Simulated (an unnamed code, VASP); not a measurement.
## One calculation of GaAs, two programs

```
Ga As
1.0
     0.00000    2.87558    2.87558
     2.87558    0.00000    2.87558
     2.87558    2.87558    0.00000
Ga As
1 1
Direct
  0.00000 0.00000 0.00000
  0.25000 0.25000 0.25000
```

Change from the starting cell: hydrostatic strain +1.5%.

Alike in both runs: task single point; functional HSE06; k mesh 6 × 6 × 6; occupations fermi-dirac, width 0.02 eV; no spin polarisation.

```csv
,VASP,unnamed code
version,VASP 6.6.1,unnamed code
potentials or method,"VASP PAW PBE potentials, release 64 (Ga_d, As)","plane waves, PAW"
plane-wave cutoff (eV),520,420
valence electrons in the cell,18,28
```

|  | VASP | unnamed code | unnamed code less VASP |
| --- | --- | --- | --- |
| gap on the k mesh at the Fermi level (eV) | 0.98 | 0.99 | +0.007 |
| pressure (GPa) | -2.5 | -2.4 | +0.12 |

The functional is the same, so the differences come from potentials, cutoffs and numerics. VASP's potentials hold 18 valence electrons a cell and the unnamed code's 28, so a difference there can come from the potentials and not from the codes. The unnamed code's warnings: stress exchange threshold loose, stress scf threshold loose.

Time and hardware:

- unnamed code: 100 s of wall time on 4 threads of an Intel Xeon at 2.5 GHz (Skylake/Cascade Lake), started by `dft run input.yaml --threads 4 --pin off --max-ram 4608MiB --backend cpu --events-out ev --progress --plain --runs-dir out`.

Each run was timed once on a shared host, so it is rough. A run may also have computed things that aren't shown. The unnamed code was a development build.
